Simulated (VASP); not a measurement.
# AlN in VASP: notebook

Runs on AlN. Level: PBE. Tasks: single point.

Everything below comes from runs of VASP 6.6.1. Logs are shortened: lines on timing, memory, paths and dates and some standing lists are left out, and cuts for length are marked.

### 1 The cell of the first run

The cell holds a slab with vacuum, 2 atoms: a = 3.082 Å, b = 3.082 Å, c = 28.000 Å, α = 90.00°, β = 90.00°, γ = 120.00°.

### 2 Single point, PBE

Input file INCAR:

```
SYSTEM = AlN
  PREC = Accurate
  ENCUT = 520
  EDIFF = 1E-6
  ISMEAR = 0
  SIGMA = 0.02
  LREAL = .FALSE.
  LASPH = .TRUE.
  NELM = 120
  ALGO = Normal
  ISIF = 2
  LWAVE = .FALSE.
  LCHARG = .FALSE.
  LDIPOL = .TRUE.
  IDIPOL = 3
  DIPOL = 0.5 0.5 0.500
  GGA = PE
  NBANDS = 11
  GGA_COMPAT = .FALSE.
  NELMDL = -8
```

Input file KPOINTS:

```
Automatic mesh
0
G
  9 9 1
  0 0 0
```

Input file POSCAR:

```
AlN
1.0
    3.0820000000      0.0000000000      0.0000000000
   -1.5410000000      2.6690902944      0.0000000000
    0.0000000000      0.0000000000     28.0000000000
Al N
1 1
Direct
    0.3333333333      0.6666666667      0.5076607143
    0.6666666667      0.3333333333      0.4923392857
```

Potentials or basis: VASP PAW PBE potentials, release 64 (Al, N).

Started as:

```sh
$ cat potpaw_PBE.64/Al/POTCAR potpaw_PBE.64/N/POTCAR > POTCAR
$ mpirun -np 1 vasp_std > vasp.out
```

OUTCAR:

```text
SYSTEM = AlN
   PREC = Accurate
   ENCUT = 520
   EDIFF = 1E-6
   ISMEAR = 0
   LREAL = .FALSE.
   LASPH = .TRUE.
   NELM = 120
   ISIF = 2
   GGA = PE
   NELMDL = -8

 ion  position               nearest neighbor table
   1  0.333  0.667  0.508-   2 1.83   2 1.83   2 1.83
   2  0.667  0.333  0.492-   1 1.83   1 1.83   1 1.83

  LATTYP: Found a hexagonal cell.
 ALAT       =     3.0820000000
 C/A-ratio  =     9.0850097339

  Lattice vectors:

 A1 = (   3.0820000000,   0.0000000000,   0.0000000000)
 A2 = (  -1.5410000000,   2.6690902944,   0.0000000000)
 A3 = (   0.0000000000,   0.0000000000,  28.0000000000)

Analysis of symmetry for initial positions (statically):
=====================================================================
 Subroutine PRICEL returns:
 Original cell was already a primitive cell.

 Routine SETGRP: Setting up the symmetry group for a
 hexagonal supercell.

 Subroutine GETGRP returns: Found  6 space group operations
 (whereof  6 operations were pure point group operations)
 out of a pool of 24 trial point group operations.

The static configuration has the point symmetry C_3v.

Analysis of symmetry for dynamics (positions and initial velocities):
=====================================================================
 Subroutine PRICEL returns:
 Original cell was already a primitive cell.

 Routine SETGRP: Setting up the symmetry group for a
 hexagonal supercell.

 Subroutine GETGRP returns: Found  6 space group operations
 (whereof  6 operations were pure point group operations)
 out of a pool of 24 trial point group operations.

The dynamic configuration has the point symmetry C_3v.

 Subroutine INISYM returns: Found  6 space group operations
 (whereof  6 operations are pure point group operations),
 and found     1 'primitive' translations

----------------------------------------------------------------------------------------

                                     Primitive cell

  volume of cell :     230.3318

  direct lattice vectors                    reciprocal lattice vectors
     3.082000000  0.000000000  0.000000000     0.324464633  0.187329743  0.000000000
    -1.541000000  2.669090294  0.000000000     0.000000000  0.374659487  0.000000000
     0.000000000  0.000000000 28.000000000     0.000000000  0.000000000  0.035714286

  length of vectors
     3.082000000  3.082000000 28.000000000     0.374659487  0.374659487  0.035714286

  position of ions in fractional coordinates (direct lattice)
     0.333333333  0.666666667  0.507660714
     0.666666667  0.333333333  0.492339286

  ion indices of the primitive-cell ions
   primitive index   ion index
                 1           1
                 2           2

----------------------------------------------------------------------------------------

 KPOINTS: Automatic mesh

Automatic generation of k-mesh.
 Grid dimensions read from file:
 generate k-points for:    9    9    1

 Generating k-lattice:

  Cartesian coordinates                     Fractional coordinates (reciprocal lattice)
     0.036051626  0.020814416  0.000000000     0.111111111  0.000000000  0.000000000
     0.000000000  0.041628832  0.000000000     0.000000000  0.111111111  0.000000000
     0.000000000  0.000000000  0.035714286     0.000000000  0.000000000  1.000000000

  Length of vectors
     0.041628832  0.041628832  0.035714286

  Shift w.r.t. Gamma in fractional coordinates (k-lattice)
     0.000000000  0.000000000  0.000000000

 Subroutine IBZKPT returns following result:
 ===========================================

 Found     12 irreducible k-points:

 Following reciprocal coordinates:
            Coordinates               Weight
  0.000000  0.000000  0.000000      1.000000
  0.111111  0.000000  0.000000      6.000000
  0.222222 -0.000000  0.000000      6.000000
  0.333333  0.000000  0.000000      6.000000
  0.444444 -0.000000  0.000000      6.000000
  0.111111  0.111111  0.000000      6.000000
  0.222222  0.111111  0.000000     12.000000
  0.333333  0.111111  0.000000     12.000000
  0.444444  0.111111  0.000000      6.000000
  0.222222  0.222222  0.000000      6.000000
  0.333333  0.222222  0.000000     12.000000
  0.333333  0.333333  0.000000      2.000000
   k-points           NKPTS =     12   k-points in BZ     NKDIM =     12   number of bands    NBANDS=     11
   number of dos      NEDOS =    301   number of ions     NIONS =      2
   total plane-waves  NPLWV = 120960
   dimension x,y,z NGX =    24 NGY =   24 NGZ =  210
   dimension x,y,z NGXF=    48 NGYF=   48 NGZF=  420
   ions per type =               1   1
   NGX,Y,Z   is equivalent  to a cutoff of  12.95, 12.95, 12.47 a.u.
   NGXF,Y,Z  is equivalent  to a cutoff of  25.89, 25.89, 24.94 a.u.
 SYSTEM =  AlN
   PREC   = accura    normal or accurate (medium, high low for compatibility)
   ISTART =      0    job   : 0-new  1-cont  2-samecut
   ICHARG =      2    charge: 1-file 2-atom 10-const
   ISPIN  =      1    spin polarized calculation?
   LNONCOLLINEAR =      F non collinear calculations
   LSORBIT =      F    spin-orbit coupling
   LASPH  =      T    aspherical Exc in radial PAW
   ENCUT  =  520.0 eV  38.22 Ry    6.18 a.u.   5.73  5.73 52.06*2*pi/ulx,y,z
   NELM   =    120;   NELMIN=  2; NELMDL= -8     # of ELM steps
   EDIFF  = 0.1E-05   stopping-criterion for ELM
   LREAL  =      F    real-space projection
   EDIFFG = 0.1E-04   stopping-criterion for IOM
   NSW    =      0    number of steps for IOM
   IBRION =     -1    ionic relax: 0-MD 1-quasi-New 2-CG
   NFREE  =      0    steps in history (QN), initial steepest desc. (CG)
   ISIF   =      2    stress and relaxation
   ISYM   =      2    0-nonsym 1-usesym 2-fastsym
   POTIM  = 0.5000    time-step for ionic-motion
   TEBEG  =    0.0;   TEEND  =   0.0 temperature during run
   PSTRESS=    0.0 pullay stress
   NELECT =       8.0000    total number of electrons
   NUPDOWN=      -1.0000    fix difference up-down
   EMIN   =  10.00;   EMAX   =-10.00  energy-range for DOS
   EFERMI =   0.00;   METHOD = LEGACY
   ISMEAR =     0;   SIGMA  =   0.02  broadening in eV -4-tet -1-fermi 0-gaus
   EFERMI_NEDOS =   21; number of points for ismear=-14 and -15
   IALGO  =     38    algorithm
   IMIX   =      4    mixing-type and parameters
     AMIX     =   0.40;   BMIX     =  1.00
     AMIX_MAG =   1.60;   BMIX_MAG =  1.00
  volume/ion in A,a.u.               =     115.17       777.18
  Fermi-wavevector in a.u.,A,eV,Ry     =   0.534138  1.009375  3.881789  0.285303
  Thomas-Fermi vector in A             =   1.558406
   LORBIT       =      0    0 simple, 1 ext, 2 COOP (PROOUT), +10 PAW based schemes
   GGA     = PE    functional components
   LHFCALC =     F    Hartree Fock is set to
   AEXX    =    0.0000 exact exchange contribution
   IVDW    =     0    specifies the selected vdW correction
   LEPSILON=     F    determine dielectric tensor
   LRPA    =     F    only Hartree local field effects (RPA)
 non-spin polarized calculation
 Gauss-broadening in eV      SIGMA  =   0.02
  energy-cutoff  :      520.00
  volume of cell :      230.33
 maximum number of plane-waves:      6230
 NGX is ok and might be reduce to    24
   NGX = 11   NGY = 11   NGZ =105

 number of electron       7.9999998 magnetization

 dipolmoment           0.000000      0.000000     -0.128401 electrons x Angstroem

 Free energy of the ion-electron system (eV)
  ---------------------------------------------------
  ext. energy  EPLUGINS =         0.00000000
  ---------------------------------------------------
  free energy    TOTEN  =       -13.33499870 eV

  energy without entropy =      -13.33499870  energy(sigma->0) =      -13.33499870

 E-fermi :  -4.4154     XC(G=0):  -1.5647

 val. band max:       -4.5672891742   @ k =   0.3333   0.3333   0.0000
 cond. band min:      -2.5788216870   @ k =   0.0000   0.0000   0.0000
 fundamental gap:      1.9884674872
 Fermi energy:        -4.4154396985

 k-point     1 :       0.0000    0.0000    0.0000
  band No.  band energies     occupation
      1     -18.1664      2.00000
      2      -7.2167      2.00000
      3      -4.7740      2.00000
      4      -4.7740      2.00000
      5      -2.5788      0.00000
      6      -0.3475      0.00000
      7       0.1402      0.00000
      8       1.0403      0.00000
      9       1.9605      0.00000
     10       2.4520      0.00000
     11       2.7315      0.00000

 k-point     2 :       0.1111    0.0000    0.0000
  band No.  band energies     occupation
      1     -18.0298      2.00000
      2      -7.0537      2.00000
      3      -5.4311      2.00000
      4      -4.8814      2.00000
      5      -2.2762      0.00000
      6      -0.0711      0.00000
      7       0.4199      0.00000
      8       1.3330      0.00000
      9       2.2146      0.00000
     10       2.7024      0.00000
     11       2.9903      0.00000

 k-point     3 :       0.2222   -0.0000    0.0000
  band No.  band energies     occupation
      1     -17.6541      2.00000
      2      -7.0271      2.00000
      3      -6.2829      2.00000
      4      -5.1363      2.00000
      5      -1.6783      0.00000
      6       0.7077      0.00000
      7       1.2046      0.00000
      8       2.1372      0.00000
      9       2.8354      0.00000
     10       3.3894      0.00000
     11       3.7302      0.00000
[... 99 lines left out ...]
 k-point    11 :       0.3333    0.2222    0.0000
  band No.  band energies     occupation
      1     -16.6219      2.00000
      2      -8.5666      2.00000
      3      -6.9854      2.00000
      4      -4.7525      2.00000
      5      -0.2149      0.00000
      6       2.0773      0.00000
      7       4.0924      0.00000
      8       4.7682      0.00000
      9       5.1720      0.00000
     10       5.5638      0.00000
     11       6.0546      0.00000

 k-point    12 :       0.3333    0.3333    0.0000
  band No.  band energies     occupation
      1     -16.5175      2.00000
      2      -8.0698      2.00000
      3      -7.8937      2.00000
      4      -4.5673      2.00000
      5       0.1533      0.00000
      6       1.7899      0.00000
      7       4.2787      0.00000
      8       5.6432      0.00000
      9       6.3722      0.00000
     10       6.5024      0.00000
     11       6.7542      0.00000

------------------------ aborting loop because EDIFF is reached ----------------------------------------

 vacuum level on the upper side and lower side of the slab       (xc-potential included)        -1.397         1.376

  FORCE on cell =-STRESS in cart. coord.  units (eV):
  Direction    XX          YY          ZZ          XY          YZ          ZX
  --------------------------------------------------------------------------------------
  -------------------------------------------------------------------------------------
  Total        0.5409306      0.5409306     -1.0399960      0.0000000     -0.0000000      0.0000000
  in kB        3.7626880      3.7626880     -7.2341633      0.0000000     -0.0000000      0.0000000
  external PRESSURE =       0.0970709 kB  Pullay stress =       0.0000000 kB

 VOLUME and BASIS-vectors are now :
 -----------------------------------------------------------------------------
  energy-cutoff  :      520.00
  volume of cell :      230.33
      direct lattice vectors                 reciprocal lattice vectors
     3.082000000  0.000000000  0.000000000     0.324464633  0.187329743  0.000000000
    -1.541000000  2.669090294  0.000000000     0.000000000  0.374659487  0.000000000
     0.000000000  0.000000000 28.000000000     0.000000000  0.000000000  0.035714286

 POSITION                                       TOTAL-FORCE (eV/Angst)
 -----------------------------------------------------------------------------------
     -0.00000      1.77939     14.21450        -0.000000     -0.000000     -2.412225
      1.54100      0.88970     13.78550         0.000000      0.000000      2.412225
 -----------------------------------------------------------------------------------
    total drift:                               -0.000000      0.000000     -0.000195

  FREE ENERGIE OF THE ION-ELECTRON SYSTEM (eV)
  ---------------------------------------------------
  free  energy   TOTEN  =       -13.3349987010 eV

  energy  without entropy=      -13.3349987010  energy(sigma->0) =      -13.33499870

 vacuum level on the upper side and lower side of the slab        -0.370         2.458
```

Wall time 78 s (1 thread of Intel Xeon Platinum 8375C at 2.90GHz (Ice Lake), shared host); peak memory 0.31 GiB.

Results:

```yaml
Free_energy: -13.3350 eV
Largest_force: 2.412 eV/Å
Band_gap_on_the_k_mesh: 1.99 eV (least direct gap 2.20 eV)
```

Forces in eV/Å, atoms in the order of the input:
```
Al   0.000  0.000 -2.412
N    0.000  0.000  2.412
```

### 3 Single point, PBE

Input file INCAR:

```
SYSTEM = AlN
ALGO = Normal
DIPOL = 0.5 0.5 0.500
EDIFF = 1E-6
ENCUT = 520
GGA = PE
GGA_COMPAT = .FALSE.
IDIPOL = 3
ISIF = 2
ISMEAR = 0
LASPH = .TRUE.
LCHARG = .FALSE.
LDIPOL = .TRUE.
LREAL = .FALSE.
LWAVE = .FALSE.
NBANDS = 11
NELM = 120
NELMDL = -8
PREC = Accurate
SIGMA = 0.02
```

Input file KPOINTS:

```
k-points
0
G
  9 9 1
  0 0 0
```

Input file POSCAR:

```
AlN
1.0
    3.0820000000      0.0000000000      0.0000000000
   -1.5410000000      2.6690902944      0.0000000000
    0.0000000000      0.0000000000     28.0000000000
Al N
1 1
Direct
    0.3333333333      0.6666666667      0.5127500000
    0.6666666667      0.3333333333      0.4872500000
```

Potentials or basis: VASP PAW PBE potentials, release 64 (Al, N).

Started as:

```sh
$ cat potpaw_PBE.64/Al/POTCAR potpaw_PBE.64/N/POTCAR > POTCAR
$ mpirun -np 1 vasp_std > vasp.out
```

Run time: 80 s. Hardware: 1 thread of Intel Xeon Platinum 8375C at 2.90GHz (Ice Lake), shared host; peak memory 0.32 GiB.

Results (log left out):

```
Free energy            : -12.3852 eV
Largest force          : 4.305 eV/Å
Band gap on the k mesh : 0.80 eV
```

Forces in eV/Å, atoms in the order of the input:
```
Al   0.000  0.000 -4.305
N    0.000  0.000  4.305
```

Levels at points of the mesh, in eV from the valence-band top:
```csv
k point,band 1,band 2,band 3,band 4,band 5,band 6,band 7,band 8,band 9
"(0.00, 0.00, 0.00)",-13.72,-3.70,0.00,0.00,0.80,3.34,3.87,4.83,6.01
```

Caveat: semilocal functionals underestimate gaps, and a narrow one can read as zero.

### 4 Single point, PBE

Input file INCAR:

```
ALGO = Normal ; DIPOL = 0.5 0.5 0.500
EDIFF = 1E-6 ; ENCUT = 520
GGA = PE ; GGA_COMPAT = F
IDIPOL = 3 ; ISIF = 2
ISMEAR = 0 ; LASPH = T
LCHARG = F ; LDIPOL = T
LREAL = F ; LWAVE = F
NBANDS = 11 ; NELM = 120
NELMDL = -8 ; PREC = Accurate
SIGMA = 0.02
```

Input file KPOINTS:

```
k-points
0
Gamma
  9 9 1
```

Input file POSCAR:

```
AlN
1.0
    3.0820000000      0.0000000000      0.0000000000
   -1.5410000000      2.6690902944      0.0000000000
    0.0000000000      0.0000000000     28.0000000000
Al N
1 1
Direct
    0.3333333333      0.6666666667      0.5178571429
    0.6666666667      0.3333333333      0.4821428571
```

Potentials or basis: VASP PAW PBE potentials, release 64 (Al, N).

Started as:

```sh
$ cat potpaw_PBE.64/Al/POTCAR potpaw_PBE.64/N/POTCAR > POTCAR
$ mpirun -np 1 vasp_std > vasp.out
```

OUTCAR:

```text
EDIFF = 1E-6
   ENCUT = 520
   GGA = PE
   ISIF = 2
   ISMEAR = 0
   LASPH = T
   LREAL = F
   NELM = 120
   NELMDL = -8
   PREC = Accurate

 ion  position               nearest neighbor table
   1  0.333  0.667  0.518-   2 2.04   2 2.04   2 2.04
   2  0.667  0.333  0.482-   1 2.04   1 2.04   1 2.04

  LATTYP: Found a hexagonal cell.
 ALAT       =     3.0820000000
 C/A-ratio  =     9.0850097339

  Lattice vectors:

 A1 = (   3.0820000000,   0.0000000000,   0.0000000000)
 A2 = (  -1.5410000000,   2.6690902944,   0.0000000000)
 A3 = (   0.0000000000,   0.0000000000,  28.0000000000)

Analysis of symmetry for initial positions (statically):
=====================================================================
 Subroutine PRICEL returns:
 Original cell was already a primitive cell.

 Routine SETGRP: Setting up the symmetry group for a
 hexagonal supercell.

 Subroutine GETGRP returns: Found  6 space group operations
 (whereof  6 operations were pure point group operations)
 out of a pool of 24 trial point group operations.

The static configuration has the point symmetry C_3v.

[... 165 lines left out ...]
      7      -0.4395      0.00000
      8       0.4048      0.00000
      9       1.5274      0.00000
     10       2.5675      0.00000
     11       3.0291      0.00000
[... 141 lines left out ...]
 k-point    12 :       0.3333    0.3333    0.0000
  band No.  band energies     occupation
      1     -16.3554      2.00000
      2      -7.6954      2.00000
      3      -7.3549      2.00000
      4      -5.4609      2.00000
      5      -2.1559      0.00000
      6      -1.0559      0.00000
      7       0.8057      0.00000
      8       5.1356      0.00000
      9       5.2772      0.00000
     10       5.6985      0.00000
     11       6.4188      0.00000

------------------------ aborting loop because EDIFF is reached ----------------------------------------

 vacuum level on the upper side and lower side of the slab       (xc-potential included)        -1.936         1.920

  FORCE on cell =-STRESS in cart. coord.  units (eV):
  Direction    XX          YY          ZZ          XY          YZ          ZX
  --------------------------------------------------------------------------------------
  -------------------------------------------------------------------------------------
  Total       -1.6180164     -1.6180164     -5.5197750      0.0000000      0.0000000      0.0000000
  in kB      -11.2548462    -11.2548462    -38.3952962      0.0000000      0.0000000      0.0000000
  external PRESSURE =     -20.3016629 kB  Pullay stress =       0.0000000 kB

 VOLUME and BASIS-vectors are now :
 -----------------------------------------------------------------------------
  energy-cutoff  :      520.00
  volume of cell :      230.33
      direct lattice vectors                 reciprocal lattice vectors
     3.082000000  0.000000000  0.000000000     0.324464633  0.187329743  0.000000000
    -1.541000000  2.669090294  0.000000000     0.000000000  0.374659487  0.000000000
     0.000000000  0.000000000 28.000000000     0.000000000  0.000000000  0.035714286

 POSITION                                       TOTAL-FORCE (eV/Angst)
 -----------------------------------------------------------------------------------
     -0.00000      1.77939     14.50000         0.000000     -0.000000     -5.520637
      1.54100      0.88970     13.50000        -0.000000      0.000000      5.520637
 -----------------------------------------------------------------------------------
    total drift:                               -0.000000      0.000000      0.000027

  FREE ENERGIE OF THE ION-ELECTRON SYSTEM (eV)
  ---------------------------------------------------
  free  energy   TOTEN  =       -10.9061156302 eV

  energy  without entropy=      -10.9046389872  energy(sigma->0) =      -10.90537731

 vacuum level on the upper side and lower side of the slab        -0.805         3.126
```

OSZICAR:

```text
N       E                     dE             d eps       ncg     rms          rms(c)
DAV:   1     0.553943626089E+02    0.55394E+02   -0.24952E+03   264   0.466E+02
DAV:   2    -0.397658360007E+01   -0.59371E+02   -0.51433E+02   423   0.885E+01
DAV:   3    -0.139391842363E+02   -0.99626E+01   -0.98700E+01   349   0.504E+01
[... 20 lines left out ...]
DAV:  24    -0.109061008007E+02   -0.10322E-04   -0.38971E-07   297   0.262E-03    0.229E-03
DAV:  25    -0.109061098212E+02   -0.90205E-05   -0.70188E-07   299   0.309E-03    0.535E-04
DAV:  26    -0.109061127010E+02   -0.28798E-05   -0.11025E-07   319   0.947E-04    0.314E-04
DAV:  27    -0.109061153523E+02   -0.26513E-05   -0.21218E-07   310   0.101E-03    0.123E-03
DAV:  28    -0.109061156302E+02   -0.27795E-06   -0.35862E-08   337   0.686E-04
   1 F= -.10906116E+02 E0= -.10905377E+02  d E =-.147664E-02
```

It took 83 s on 1 thread of Intel Xeon Platinum 8375C at 2.90GHz (Ice Lake), shared host; peak memory 0.32 GiB.

What came out:

```yaml
Free_energy: -10.9061 eV
Largest_force: 5.521 eV/Å
Band_gap_on_the_k_mesh: zero (bands 4 and 5 overlap by 0.12 eV)
```

Forces on the atoms (eV/Å):
```
Al   0.000  0.000 -5.521
N    0.000  0.000  5.521
```

Levels at points of the mesh, in eV from the Fermi level:
```tsv
k point	band 1	band 2	band 3	band 4	band 5	band 6	band 7	band 8	band 9
(0.00, 0.00, 0.00)	-13.84	-4.90	-0.24	0.13	0.13	2.87	3.67	4.51	5.64
```

### 5 Overview

```csv
cell,gap on the mesh (eV),largest force (eV/Å)
"as given, atomic positions A",1.99,2.41
"as given, atomic positions B",0.80,4.31
"as given, atomic positions C",none,5.52
```

Alike in all rows: task single point; level PBE; potentials or basis VASP PAW PBE potentials, release 64 (Al, N); no spin polarisation; k mesh 9 × 9 × 1; cutoff (eV) 520; smearing gaussian 0.02 eV.

Caveats: semilocal functionals underestimate gaps, and a narrow one can read as zero (at least some runs).

Absolute energies hang on the potentials; compare differences alone.
